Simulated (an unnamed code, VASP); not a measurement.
## One calculation of AlNi2, two programs

```xyz
6
Lattice="3.8680 -2.1814 0.0000 3.8680 2.1814 0.0000 0.0000 0.0000 4.1572" Properties=species:S:1:pos:R:3 pbc="T T T"
Al    3.8680    1.3251    1.0393
Al    3.8680   -1.3251    3.1179
Ni    2.5679   -0.7761    1.0393
Ni    5.1682   -0.7761    1.0393
Ni    2.5679    0.7761    3.1179
Ni    5.1682    0.7761    3.1179
```

Alike in both runs: functional PBE; k mesh 10 × 10 × 10; occupations gaussian, width 0.1 eV; no spin polarisation.

The unnamed code relaxed the structure, and its values are those at the end. VASP's run is a single point on that final structure, the one shown.

```csv
,VASP,unnamed code
version,VASP 6.6.1,unnamed code
potentials or method,"VASP PAW PBE potentials, release 64 (Al, Ni)","scalar-relativistic, plane waves, PAW"
plane-wave cutoff (eV),520,420
valence electrons in the cell,46,78
```

```tsv
	VASP	unnamed code	unnamed code less VASP
gap on the k mesh at the Fermi level (eV)	none	none	-
pressure (GPa)	0.1	0.0	-0.06
rms of the force components (eV/Å)	0.006	0.001	-0.0049
```

A gap of «none» marks a metal or a gap that the smearing closes. VASP's potentials hold 46 valence electrons a cell and the unnamed code's 78, so a difference there can come from the potentials and not from the codes.

Time and hardware:

- unnamed code: 64 s of wall time on 4 threads of an Arm Neoverse V1, started by `dft run input.yaml --threads 4 --pin off --max-ram 8192MiB --backend cpu --events-out ev --progress --plain --runs-dir out`.

Each run was timed once on a host shared with other jobs, which can slow it. The unnamed code's time covers its whole relaxation, of 6 steps. The unnamed code was a development build. These times show the scale of the cost.
